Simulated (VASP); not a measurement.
Input of a VASP 6.6.1 run:

Contents of POSCAR:

```
SrTiO3
1.0
    3.7115089351      0.0000000000      0.0000000000
    0.0000000000      3.9068515106      0.0000000000
    0.0000000000      0.0000000000      3.9068515106
Sr Ti O
1 1 3
Direct
    0.0000000000      0.0000000000      0.0000000000
    0.5000000000      0.5000000000      0.5000000000
    0.5000000000      0.5000000000      0.0000000000
    0.5000000000      0.0000000000      0.5000000000
    0.0000000000      0.5000000000      0.5000000000
```

The input INCAR.step1:

```
SYSTEM = SrTiO3
  ALGO = Normal
  EDIFF = 1E-5
  ENCUT = 520
  GGA = PE
  ISIF = 2
  ISMEAR = 0
  KPAR = 4
  LASPH = .True.
  LREAL = .False.
  LWAVE = .True.
  NBANDS = 28
  NELM = 60
  PREC = Accurate
  SIGMA = 0.01
```

Contents of INCAR.step2:

```
SYSTEM = SrTiO3
  ALGO = Normal
  EDIFF = 1E-7
  ENCUT = 520
  GGA = PE
  HFSCREEN = 0.2079
  ISIF = 2
  ISMEAR = 0
  ISTART = 1
  KPAR = 4
  LASPH = .True.
  LCHARG = .True.
  LHFCALC = .True.
  LREAL = .False.
  LVHAR = .True.
  LWAVE = .False.
  NBANDS = 28
  NELM = 60
  PREC = Accurate
  PRECFOCK = Fast
  SIGMA = 0.01
```

Contents of KPOINTS:

```
k-points
0
Gamma
  4 4 4
  0 0 0
```

Potentials or basis: VASP PAW PBE potentials, release 64 (Sr_sv, Ti_sv, O).

Launch:

```bash
$ cat potpaw_PBE.64/Sr_sv/POTCAR potpaw_PBE.64/Ti_sv/POTCAR potpaw_PBE.64/O/POTCAR > POTCAR
$ cp INCAR.step1 INCAR
$ mpirun -np 4 vasp_std > vasp.out
$ cp INCAR.step2 INCAR
$ mpirun -np 4 vasp_std > vasp.out
```

Q: Estimate the pressure.

A: 10.5 GPa.

Q: What does it give for the band gap on the k mesh?

A: 3.34 eV (least direct gap 3.70 eV).

Stress tensor (GPa, compression positive):
```
21.58  0.00  0.00
 0.00  5.02  0.00
 0.00  0.00  5.02
```

Caveat: the k points lie up to 0.42 Å⁻¹ apart; the cell differs from its parent crystal (uniaxial x strain -5.0%); the PAW data sets were made with another functional, which shifts forces and pressure a little. A k mesh can miss the band edges.

Cost: the HSE06 single point behind this (5 atoms in its input) took 22 min (wall time) on 4 MPI ranks of virtual AMD Turin. The host was shared with other jobs.
